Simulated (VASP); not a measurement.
# SrAu2S2 (I4_1/amd) in VASP: single point with PBE

Aim: the single point of SrAu2S2 with PBE.

Everything below comes from runs of VASP 6.6.1. Logs are shortened: lines on timing, memory, paths and dates and some standing lists are left out, and cuts for length are marked.

## Step 1: The cell of the first run

Symmetry: I4_1/amd, No. 141, tetragonal system. The conventional cell has a = 6.343 Å, b = 6.343 Å, c = 12.693 Å, α = 90.00°, β = 90.00°, γ = 90.00°. Within 4.1 Å of Sr (site symmetry -4m2) lie 6 S at 3.11 to 3.17 Å and 8 Au at 3.88 Å. Au (site symmetry 2/m) has 2 S at 2.29 Å within 3.0 Å. Within 3.2 Å of S (site symmetry 2mm) lie 2 Au at 2.29 Å and 3 Sr at 3.11 to 3.17 Å.

## Step 2: Single point, PBE

INCAR

```
  PREC = Accurate
  ENCUT = 500
  EDIFF = 1E-6
  ISMEAR = 1
  SIGMA = 0.1556
  LREAL = False
  LASPH = True
  NELM = 120
  ALGO = Normal
  ISIF = 2
  LWAVE = False
  LCHARG = False
  GGA = PE
  NBANDS = 55
  GGA_COMPAT = False
```

KPOINTS

```
regular mesh
0
Gamma
  5 5 5
```

POSCAR

```
SrAu2S2
1.0
    0.0000000000      6.3425820000      0.0000000000
    6.3425820000      0.0000000000      0.0000000000
    3.1712910000      3.1712910000     -6.3464330000
Sr Au S
2 4 4
Direct
    0.3750000000      0.6250000000      0.7500000000
    0.6250000000      0.3750000000      0.2500000000
    0.0000000000      0.5000000000      0.5000000000
    0.5000000000      0.0000000000      0.0000000000
    0.0000000000      0.0000000000      0.5000000000
    0.0000000000      0.0000000000      0.0000000000
    0.1303000000      0.3803000000      0.2394000000
    0.3803000000      0.1303000000      0.7394000000
    0.8697000000      0.6197000000      0.7606000000
    0.6197000000      0.8697000000      0.2606000000
```

Potentials or basis: VASP PAW PBE potentials, release 64 (Sr_sv, Au, S).

The run is started by

```
$ cat potpaw_PBE.64/Sr_sv/POTCAR potpaw_PBE.64/Au/POTCAR potpaw_PBE.64/S/POTCAR > POTCAR
$ mpirun -np 1 vasp_std > vasp.out
```

OUTCAR:

```text
PREC = Accurate
   ENCUT = 500
   EDIFF = 1E-6
   ISMEAR = 1
   LREAL = False
   LASPH = True
   NELM = 120
   ISIF = 2
   GGA = PE

 ion  position               nearest neighbor table
   1  0.375  0.625  0.750-   7 3.11  10 3.11   8 3.17   9 3.17   8 3.17   9 3.17   6 3.88   5 3.88
                             3 3.88   3 3.88   4 3.88   4 3.88   6 3.88   5 3.88   2 4.49   2 4.49
   2  0.625  0.375  0.250-   8 3.11   9 3.11   7 3.17   7 3.17  10 3.17  10 3.17   6 3.88   4 3.88
                             6 3.88   3 3.88   4 3.88   5 3.88   3 3.88   5 3.88   1 4.49   1 4.49
   3  0.000  0.500  0.500-   7 2.29   9 2.29   5 3.17   5 3.17   1 3.88   2 3.88   2 3.88   1 3.88

   4  0.500  0.000  0.000-   8 2.29  10 2.29   6 3.17   6 3.17   1 3.88   2 3.88   2 3.88   1 3.88

   5  0.000  0.000  0.500-   7 2.29   9 2.29   3 3.17   3 3.17   1 3.88   2 3.88   2 3.88   1 3.88

   6  0.000  0.000  0.000-   8 2.29  10 2.29   4 3.17   4 3.17   1 3.88   2 3.88   2 3.88   1 3.88

   7  0.130  0.380  0.239-   3 2.29   5 2.29   1 3.11   2 3.17   2 3.17
   8  0.380  0.130  0.739-   4 2.29   6 2.29   2 3.11   1 3.17   1 3.17
   9  0.870  0.620  0.761-   3 2.29   5 2.29   2 3.11   1 3.17   1 3.17
  10  0.620  0.870  0.261-   4 2.29   6 2.29   1 3.11   2 3.17   2 3.17

  LATTYP: Found a body centered tetragonal cell.
 ALAT       =     6.3425820000
 C/A-ratio  =     2.0012143320

  Lattice vectors:

 A1 = (  -3.1712910000,   3.1712910000,   6.3464330000)
 A2 = (   3.1712910000,  -3.1712910000,   6.3464330000)
 A3 = (   3.1712910000,   3.1712910000,  -6.3464330000)

Analysis of symmetry for initial positions (statically):
=====================================================================
 Subroutine PRICEL returns:
 Original cell was already a primitive cell.

 Routine SETGRP: Setting up the symmetry group for a
 body centered tetragonal supercell.

 Subroutine GETGRP returns: Found 16 space group operations
 (whereof  4 operations were pure point group operations)
 out of a pool of 16 trial point group operations.

The static configuration has the point symmetry C_2h.
 The point group associated with its full space group is D_4h.

Analysis of symmetry for dynamics (positions and initial velocities):
=====================================================================
 Subroutine PRICEL returns:
 Original cell was already a primitive cell.

 Routine SETGRP: Setting up the symmetry group for a
 body centered tetragonal supercell.

 Subroutine GETGRP returns: Found 16 space group operations
 (whereof  4 operations were pure point group operations)
 out of a pool of 16 trial point group operations.

The dynamic configuration has the point symmetry C_2h.
 The point group associated with its full space group is D_4h.

 Subroutine INISYM returns: Found 16 space group operations
 (whereof  4 operations are pure point group operations),
 and found     1 'primitive' translations

----------------------------------------------------------------------------------------

                                     Primitive cell

  volume of cell :     255.3065

  direct lattice vectors                    reciprocal lattice vectors
     0.000000000  6.342582000  0.000000000     0.000000000  0.157664497  0.078784413
     6.342582000  0.000000000  0.000000000     0.157664497  0.000000000  0.078784413
     3.171291000  3.171291000 -6.346433000     0.000000000  0.000000000 -0.157568826

  length of vectors
     6.342582000  6.342582000  7.771189422     0.176252879  0.176252879  0.157568826

  position of ions in fractional coordinates (direct lattice)
     0.375000000  0.625000000  0.750000000
     0.625000000  0.375000000  0.250000000
     0.000000000  0.500000000  0.500000000
     0.500000000  0.000000000  0.000000000
     0.000000000  0.000000000  0.500000000
     0.000000000  0.000000000  0.000000000
     0.130300000  0.380300000  0.239400000
     0.380300000  0.130300000  0.739400000
     0.869700000  0.619700000  0.760600000
     0.619700000  0.869700000  0.260600000

  ion indices of the primitive-cell ions
   primitive index   ion index
                 1           1
                 2           2
                 3           3
                 4           4
                 5           5
                 6           6
                 7           7
                 8           8
                 9           9
                10          10

----------------------------------------------------------------------------------------

 KPOINTS: regular mesh

Automatic generation of k-mesh.
 Grid dimensions read from file:
 generate k-points for:    5    5    5

 Generating k-lattice:

  Cartesian coordinates                     Fractional coordinates (reciprocal lattice)
     0.000000000  0.031532899  0.015756883     0.200000000  0.000000000  0.000000000
     0.031532899  0.000000000  0.015756883     0.000000000  0.200000000  0.000000000
     0.000000000  0.000000000 -0.031513765     0.000000000  0.000000000  0.200000000

  Length of vectors
     0.035250576  0.035250576  0.031513765

  Shift w.r.t. Gamma in fractional coordinates (k-lattice)
     0.000000000  0.000000000  0.000000000

 Subroutine IBZKPT returns following result:
 ===========================================

 Found     18 irreducible k-points:

 Following reciprocal coordinates:
            Coordinates               Weight
  0.000000  0.000000  0.000000      1.000000
  0.200000  0.000000 -0.000000      8.000000
  0.400000  0.000000 -0.000000      8.000000
  0.200000  0.200000 -0.000000      8.000000
  0.400000  0.200000  0.000000     16.000000
 -0.400000  0.200000  0.000000     16.000000
[... 10 lines left out ...]
  0.000000  0.000000  0.400000      2.000000
 -0.200000  0.000000  0.400000      4.000000
   k-points           NKPTS =     18   k-points in BZ     NKDIM =     18   number of bands    NBANDS=     55
   number of dos      NEDOS =    301   number of ions     NIONS =     10
   total plane-waves  NPLWV = 138240
   dimension x,y,z NGX =    48 NGY =   48 NGZ =   60
   dimension x,y,z NGXF=    96 NGYF=   96 NGZF=  120
   ions per type =               2   4   4
   NGX,Y,Z   is equivalent  to a cutoff of  12.58, 12.58, 12.84 a.u.
   NGXF,Y,Z  is equivalent  to a cutoff of  25.16, 25.16, 25.67 a.u.
 SYSTEM =  unknown system
   PREC   = accura    normal or accurate (medium, high low for compatibility)
   ISTART =      0    job   : 0-new  1-cont  2-samecut
   ICHARG =      2    charge: 1-file 2-atom 10-const
   ISPIN  =      1    spin polarized calculation?
   LNONCOLLINEAR =      F non collinear calculations
   LSORBIT =      F    spin-orbit coupling
   LASPH  =      T    aspherical Exc in radial PAW
   ENCUT  =  500.0 eV  36.75 Ry    6.06 a.u.  11.56 11.56 14.17*2*pi/ulx,y,z
   NELM   =    120;   NELMIN=  2; NELMDL= -5     # of ELM steps
   EDIFF  = 0.1E-05   stopping-criterion for ELM
   LREAL  =      F    real-space projection
   EDIFFG = 0.1E-04   stopping-criterion for IOM
   NSW    =      0    number of steps for IOM
   IBRION =     -1    ionic relax: 0-MD 1-quasi-New 2-CG
   NFREE  =      0    steps in history (QN), initial steepest desc. (CG)
   ISIF   =      2    stress and relaxation
   ISYM   =      2    0-nonsym 1-usesym 2-fastsym
   POTIM  = 0.5000    time-step for ionic-motion
   TEBEG  =    0.0;   TEEND  =   0.0 temperature during run
   PSTRESS=    0.0 pullay stress
   NELECT =      88.0000    total number of electrons
   NUPDOWN=      -1.0000    fix difference up-down
   EMIN   =  10.00;   EMAX   =-10.00  energy-range for DOS
   EFERMI =   0.00;   METHOD = LEGACY
   ISMEAR =     1;   SIGMA  =   0.16  broadening in eV -4-tet -1-fermi 0-gaus
   EFERMI_NEDOS =   21; number of points for ismear=-14 and -15
   IALGO  =     38    algorithm
   IMIX   =      4    mixing-type and parameters
     AMIX     =   0.40;   BMIX     =  1.00
     AMIX_MAG =   1.60;   BMIX_MAG =  1.00
  volume/ion in A,a.u.               =      25.53       172.29
  Fermi-wavevector in a.u.,A,eV,Ry     =   1.147841  2.169105 17.926208  1.317539
  Thomas-Fermi vector in A             =   2.284519
   LORBIT       =      0    0 simple, 1 ext, 2 COOP (PROOUT), +10 PAW based schemes
   GGA     = PE    functional components
   LHFCALC =     F    Hartree Fock is set to
   AEXX    =    0.0000 exact exchange contribution
   IVDW    =     0    specifies the selected vdW correction
   LEPSILON=     F    determine dielectric tensor
   LRPA    =     F    only Hartree local field effects (RPA)
 non-spin polarized calculation
 Methfessel and Paxton  Order N= 1 SIGMA  =   0.16
  energy-cutoff  :      500.00
  volume of cell :      255.31
 maximum number of plane-waves:      6502
 NGX is ok and might be reduce to    48

 number of electron      88.0000000 magnetization

 Free energy of the ion-electron system (eV)
  ---------------------------------------------------
  ext. energy  EPLUGINS =         0.00000000
  ---------------------------------------------------
  free energy    TOTEN  =       -41.75073493 eV

  energy without entropy =      -41.75293851  energy(sigma->0) =      -41.75146946

 E-fermi :   3.5502     XC(G=0):  -9.4255

 val. band max:        3.4835753189   @ k =   0.0000   0.0000   0.0000
 cond. band min:       5.4288274914   @ k =  -0.2000   0.0000   0.4000
 fundamental gap:      1.9452521725
 Fermi energy:         3.5501738192

 k-point     1 :       0.0000    0.0000    0.0000
  band No.  band energies     occupation
      1     -31.5692      2.00000
      2     -31.5640      2.00000
      3     -13.6381      2.00000
      4     -13.5717      2.00000
      5     -13.5616      2.00000
      6     -13.5616      2.00000
[... 47 lines left out ...]
     54       8.1342      0.00000
     55       8.1453      0.00000

 k-point     2 :       0.2000    0.0000   -0.0000
  band No.  band energies     occupation
      1     -31.5689      2.00000
      2     -31.5643      2.00000
      3     -13.6375      2.00000
      4     -13.5918      2.00000
      5     -13.5625      2.00000
      6     -13.5511      2.00000
[... 47 lines left out ...]
     54       8.2557      0.00000
     55       8.3018      0.00000

 k-point     3 :       0.4000    0.0000   -0.0000
  band No.  band energies     occupation
      1     -31.5681      2.00000
      2     -31.5651      2.00000
      3     -13.6366      2.00000
      4     -13.6147      2.00000
      5     -13.5638      2.00000
      6     -13.5488      2.00000
[... 804 lines left out ...]
 k-point    17 :       0.0000    0.0000    0.4000
  band No.  band energies     occupation
      1     -31.5674      2.00000
      2     -31.5658      2.00000
      3     -13.6162      2.00000
      4     -13.5968      2.00000
      5     -13.5670      2.00000
      6     -13.5670      2.00000
[... 47 lines left out ...]
     54       8.6212      0.00000
     55       8.7085      0.00000

 k-point    18 :      -0.2000    0.0000    0.4000
  band No.  band energies     occupation
      1     -31.5668      2.00000
      2     -31.5663      2.00000
      3     -13.6190      2.00000
      4     -13.6089      2.00000
      5     -13.5668      2.00000
      6     -13.5639      2.00000
[... 47 lines left out ...]
     54       8.5967      0.00000
     55       8.9346      0.00000

------------------------ aborting loop because EDIFF is reached ----------------------------------------

  FORCE on cell =-STRESS in cart. coord.  units (eV):
  Direction    XX          YY          ZZ          XY          YZ          ZX
  --------------------------------------------------------------------------------------
  -------------------------------------------------------------------------------------
  Total        0.8996004      0.8996004      1.8932570      0.0000000      0.0000000     -0.0000000
  in kB        5.6454472      5.6454472     11.8811443      0.0000000      0.0000000     -0.0000000
  external PRESSURE =       7.7240129 kB  Pullay stress =       0.0000000 kB

 VOLUME and BASIS-vectors are now :
 -----------------------------------------------------------------------------
  energy-cutoff  :      500.00
  volume of cell :      255.31
      direct lattice vectors                 reciprocal lattice vectors
     0.000000000  6.342582000  0.000000000     0.000000000  0.157664497  0.078784413
     6.342582000  0.000000000  0.000000000     0.157664497  0.000000000  0.078784413
     3.171291000  3.171291000 -6.346433000     0.000000000  0.000000000 -0.157568826

 POSITION                                       TOTAL-FORCE (eV/Angst)
 -----------------------------------------------------------------------------------
      6.34258      4.75694     -4.75982        -0.000000     -0.000000     -0.000000
      3.17129      4.75694     -1.58661         0.000000      0.000000     -0.000000
      4.75694      1.58565     -3.17322        -0.000000      0.000000     -0.000000
      0.00000      3.17129      0.00000        -0.000000      0.000000     -0.000000
      1.58565      1.58565     -3.17322        -0.000000      0.000000     -0.000000
      0.00000      0.00000      0.00000        -0.000000      0.000000     -0.000000
      3.17129      1.58565     -1.51934        -0.000000     -0.000000      0.645386
      3.17129      4.75694     -4.69255        -0.000000     -0.000000      0.645386
      6.34258      7.92823     -4.82710         0.000000      0.000000     -0.645386
      6.34258      4.75694     -1.65388         0.000000      0.000000     -0.645386
 -----------------------------------------------------------------------------------
    total drift:                                0.000000      0.000000     -0.000000

  FREE ENERGIE OF THE ION-ELECTRON SYSTEM (eV)
  ---------------------------------------------------
  free  energy   TOTEN  =       -41.7507349319 eV

  energy  without entropy=      -41.7529385105  energy(sigma->0) =      -41.75146946
```

Run time: 5.6 min. Hardware: 1 thread of Intel Xeon 8481C, shared host; peak memory 0.49 GiB.

What came out:

- Free energy: -41.7507 eV
- Pressure: 0.8 GPa
- Largest force: 0.645 eV/Å
- Band gap on the k mesh: 1.95 eV (least direct gap 2.04 eV)

Forces in eV/Å, atoms in the order of the input:
```
Sr   0.000  0.000  0.000
Sr   0.000  0.000  0.000
Au   0.000  0.000  0.000
Au   0.000  0.000  0.000
Au   0.000  0.000  0.000
Au   0.000  0.000  0.000
S    0.000  0.000  0.645
S    0.000  0.000  0.645
S    0.000  0.000 -0.645
S    0.000  0.000 -0.645
```

Stress tensor (GPa, compression positive):
```
0.56 0.00 0.00
0.00 0.56 0.00
0.00 0.00 1.19
```

Levels at points of the mesh, in eV from the valence-band top:
```tsv
k point	band 42	band 43	band 44	band 45	band 46	band 47
(0.00, 0.00, 0.00)	-0.67	0.00	0.00	2.04	2.04	2.57
```

Caveat: spin-orbit coupling is left out, which moves the levels of the heavy elements. A k mesh can miss the band edges.
